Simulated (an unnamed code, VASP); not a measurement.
**C in VASP and in the unnamed code**

File INCAR:

```
SYSTEM = C
PREC = Accurate
ENCUT = 520
EDIFF = 1E-6
ISMEAR = 0
SIGMA = 0.05
LREAL = .False.
LASPH = .True.
NELM = 80
ALGO = Normal
ISIF = 2
LWAVE = .False.
LCHARG = .True.
LELF = .True.
LVHAR = .True.
NBANDS = 11
```

KPOINTS

```
regular mesh
0
Gamma
  12 12 12
  0 0 0
```

The input POSCAR:

```
C
1.0
    0.0000000000      1.9644192436      1.7657701066
    1.5671209696      0.0000000000      1.7657701066
    1.5671209696      1.9644192436      0.0000000000
C
2
Direct
    0.5000000000      0.5000000000      0.5000000000
    0.7500000000      0.7500000000      0.7500000000
```

Input for the unnamed code:

```yaml
crystal:
  lattice:
    - [0.0, 1.9644192436, 1.7657701066]
    - [1.5671209696, 0.0, 1.7657701066]
    - [1.5671209696, 1.9644192436, 0.0]
  atoms:
    - { symbol: C, position: [0.5, 0.5, 0.5] }
    - { symbol: C, position: [0.75, 0.75, 0.75] }
basis:
  ecutwfc: 520.0
kpoints:
  mp_grid: { grid: [12, 12, 12] }
hamiltonian:
  xc: lda
  pseudopotentials: { kind: paw, paw: { folder: soft_1 } }
scf:
  occupations: { method: gaussian, width: 0.05 }
output:
  forces: true
  stress: true
  eigenvalues: true
  write_density: true
  write_potential: true
  elf: true
  volumetric_format: npy
```

Change from the starting cell: strain +e along x and -e along y -0.1125, strain +e along z and -e/2 along x and y +0.0000.

Alike in both runs: task single point; functional LDA; k mesh 12 × 12 × 12; occupations gaussian, width 0.05 eV; no spin polarisation.

|  | VASP | unnamed code |
| --- | --- | --- |
| version | VASP 6.6.1 | unnamed code |
| potentials or method | VASP PAW LDA potentials, release 64 (C), cutoff 520 eV | scalar-relativistic, plane waves, PAW |
| valence electrons in the cell | 8 | 8 |

The unnamed code gave:

| Quantity | Value |
| --- | --- |
| gap on the k mesh at the Fermi level (eV) | none |
| pressure (GPa) | 6.7 |
| traceless stress, the component that is largest in VASP (GPa) | -117.15 |

Task: Estimate VASP's values.

Result: gap on the k mesh at the Fermi level (eV): none; pressure (GPa): 8.4; traceless stress, the component that is largest in VASP (GPa): -116.96.

LDA's correlation is that of Perdew and Zunger in VASP and of Perdew and Wang (1992) in the unnamed code. A gap of «none» marks a metal or a gap that the smearing closes.

Time and hardware:

|  | VASP | unnamed code |
| --- | --- | --- |
| wall time | not given | 2.8 s |
| run on | 1 core | 1 thread |
| processor | Intel Xeon 8259CL | Arm Neoverse V2 |
| launch command | `mpirun -np 1 vasp_std > vasp.out` | `dft run input.yaml --threads 1 --pin off --max-ram 2048MiB --backend cpu --events-out ev --progress --plain --runs-dir out` |

Each run was timed once on a shared host, so it is rough. A time includes anything else that the run computed. The unnamed code was a development build.
